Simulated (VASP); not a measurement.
# ZnSi11N15 (a cell with a defect): single point with PBE

System: ZnSi11N15 (a cell with a defect).

```
CELL_PARAMETERS angstrom
7.66339 0.00000 0.00000
-3.83169 6.63669 0.00000
0.00000 0.00000 5.85228
ATOMIC_POSITIONS crystal
Si 0.23329 0.81685 0.36364
Si 0.39890 0.22994 0.12208
Si 0.82400 0.59786 0.12858
Si 0.16796 0.39769 0.36855
Si 0.59664 0.77039 0.37439
Si 0.76246 0.17639 0.12505
Si 0.23129 0.81204 0.89121
Si 0.82865 0.59701 0.62750
Si 0.16888 0.39442 0.87515
Si 0.59754 0.77050 0.87369
Si 0.77533 0.17317 0.62540
N 0.33355 0.66297 0.37077
N 0.66364 0.33874 0.13000
N 0.97430 0.68231 0.37896
N 0.31238 0.96948 0.12497
N 0.66908 0.70202 0.12429
N 0.31008 0.28726 0.35568
N 0.02164 0.34344 0.12176
N 0.69476 0.02961 0.37502
N 0.33373 0.66147 0.87034
N 0.97416 0.68188 0.87778
N 0.69296 0.34101 0.63042
N 0.67123 0.70079 0.62431
N 0.30818 0.28259 0.88879
N 0.03442 0.32575 0.62162
N 0.69580 0.02933 0.87490
Zn 0.41023 0.23566 0.62015
```

* Program: VASP 6.6.1
* Task: single point
* Functional: PBE
* Potentials or basis: VASP PAW PBE potentials, release 64 (Si, N, Zn)
* Cutoff: 520 eV
* k mesh: 1 × 1 × 1, shifted
* Occupations: fermi-dirac, width 0.01 eV
* Spin: no spin polarisation
* Dipole correction: no
* Charge: 1
* Further INCAR settings: ALGO = Normal; EDIFF = 1e-06; NBANDS = 84; NELECT = 130.0

The largest force is 0.385 eV/Å.

Forces in eV/Å, atoms in the order of the input:
```
Si  -0.128 -0.079  0.075
Si   0.045  0.002  0.263
Si   0.039  0.078 -0.107
Si   0.033 -0.017  0.067
Si   0.059 -0.097  0.028
Si   0.152  0.074 -0.039
Si  -0.079  0.028 -0.096
Si   0.051 -0.018  0.090
Si  -0.313  0.200 -0.101
Si  -0.018 -0.128  0.009
Si   0.076  0.120 -0.062
N    0.006 -0.012  0.130
N   -0.092 -0.029 -0.167
N    0.125  0.077 -0.060
N   -0.086 -0.087 -0.015
N   -0.029  0.024  0.064
N    0.018 -0.019 -0.310
N   -0.105 -0.139  0.012
N    0.030  0.097  0.017
N    0.083 -0.072  0.084
N   -0.066 -0.018 -0.143
N   -0.041  0.017 -0.054
N   -0.010  0.023 -0.010
N    0.138  0.012  0.062
N    0.012 -0.083  0.121
N   -0.014  0.125  0.045
Zn   0.115 -0.081  0.098
```

Levels at points of the mesh, in eV from the Fermi level:
| k point | band 63 | band 64 | band 65 | band 66 | band 67 | band 68 |
| --- | --- | --- | --- | --- | --- | --- |
| (0.25, 0.25, 0.25) | -0.46 | -0.35 | -0.07 | 0.09 | 2.88 | 4.46 |

It took 4 min on 1 thread of Intel(R) Xeon(R) Platinum 8375C CPU @ 2.90GHz (Ice Lake), with other jobs on the host, peak memory 0.45 GiB.

Caveat: the cell carries a net charge on a neutralising background, which shifts energy and pressure; the cell is charged against a uniform background, so pressure and absolute levels hang on convention.
